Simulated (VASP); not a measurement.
Runs of VASP 6.6.1 on AgBr. It takes space group Fm-3m (No. 225, cubic). Conventional cell: a = 5.785 Å, b = 5.785 Å, c = 5.785 Å, α = 90.00°, β = 90.00°, γ = 90.00°. Ag (site symmetry m-3m) has 6 Br at 2.89 Å within 3.8 Å. Br (site symmetry m-3m) has 6 Ag at 2.89 Å within 3.8 Å. 

```csv
level,potentials or basis,smearing,gap on the mesh (eV),pressure (GPa)
PBEsol,"VASP PAW PBE potentials, release 64 (Ag, Br)",methfessel-paxton 0.05 eV,0.51,-2.6
LDA,"VASP PAW LDA potentials, release 64 (Ag, Br)",gaussian 0.01 eV,0.41,(a)
PBEsol+D3(BJ),"VASP PAW PBE potentials, release 64 (Ag, Br)",gaussian 0.01 eV,0.51,-4.7
PBEsol,"VASP PAW PBE potentials, release 64 (Ag, Br)",gaussian 0.001 eV,0.51,-2.6
```

Alike in all rows: task single point; no spin polarisation; cell as given; k mesh 6 × 6 × 6; cutoff (eV) 500.

Question: Fill in the values left out.

Answer: (a) -5.0.

Caveats: semilocal functionals underestimate gaps, and a narrow one can read as zero; the PAW data sets were made with another functional, which shifts forces and pressure a little (at least some runs); the cell stands under tension (at least some runs).

A k mesh can miss the band edges, and the runs leave out spin-orbit coupling on Ag, Br.

Wall times with 2 atoms in the input: LDA single point, 10 s; PBEsol single point (2 runs), 11 s each; PBEsol+D3(BJ) single point, 11 s. They ran on one MPI rank of Intel Xeon Platinum 8375C (Ice Lake). Launch command: `mpirun -np 1 vasp_std > vasp.out`. The times give a sense of scale, and aren't a controlled comparison. The hosts were shared with other jobs.
